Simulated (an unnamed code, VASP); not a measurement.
# AlN: VASP beside the unnamed code

```
Al N
1.0
    -1.63784    2.83682    0.00000
     0.00000    0.00000    4.10063
     4.91352    2.83682    0.00000
Al N
4 4
Direct
  0.67406 0.75000 0.12374
  0.00000 0.75000 0.66667
  0.00000 0.25000 0.33333
  0.50000 0.25000 0.83333
  0.50000 0.25000 0.16667
  0.00000 0.25000 0.66667
  0.00000 0.75000 0.33333
  0.50000 0.75000 0.83333
```

Alike in both runs: task single point; functional LDA; k mesh 8 × 6 × 4; occupations gaussian, width 0.05 eV; no spin polarisation.

```csv
,VASP,unnamed code
version,VASP 6.6.1,unnamed code
potentials or method,"VASP PAW LDA potentials, release 64 (Al, N)","scalar-relativistic, plane waves, PAW"
plane-wave cutoff (eV),520,420
valence electrons in the cell,32,32
```

```tsv
	VASP	unnamed code	unnamed code less VASP
gap on the k mesh at the Fermi level (eV)	2.49	2.50	+0.002
least direct gap on the mesh (eV)	2.49	2.50	+0.002
pressure (GPa)	10.2	9.3	-0.91
traceless stress, the component that is largest in VASP (GPa)	13.86	13.31	-0.554
rms of the force components (eV/Å)	2.074	2.026	-0.0472
```

The unnamed code warns that its potentials were made for another functional, while VASP's fit it. LDA's correlation is that of Perdew and Zunger in VASP and of Perdew and Wang (1992) in the unnamed code. Atom by atom the forces differ by 0.052 eV/Å (rms over components).

Run times:

- unnamed code: 12 s of wall time on 2 threads of an Arm Neoverse N1, started by `dft run input.yaml --threads 2 --pin off --max-ram 4096MiB --backend cpu --events-out ev --progress --plain --runs-dir out`.

Each time is that of a single run on a shared host, so it is rough. A time includes anything else that the run computed. The unnamed code was a development build.
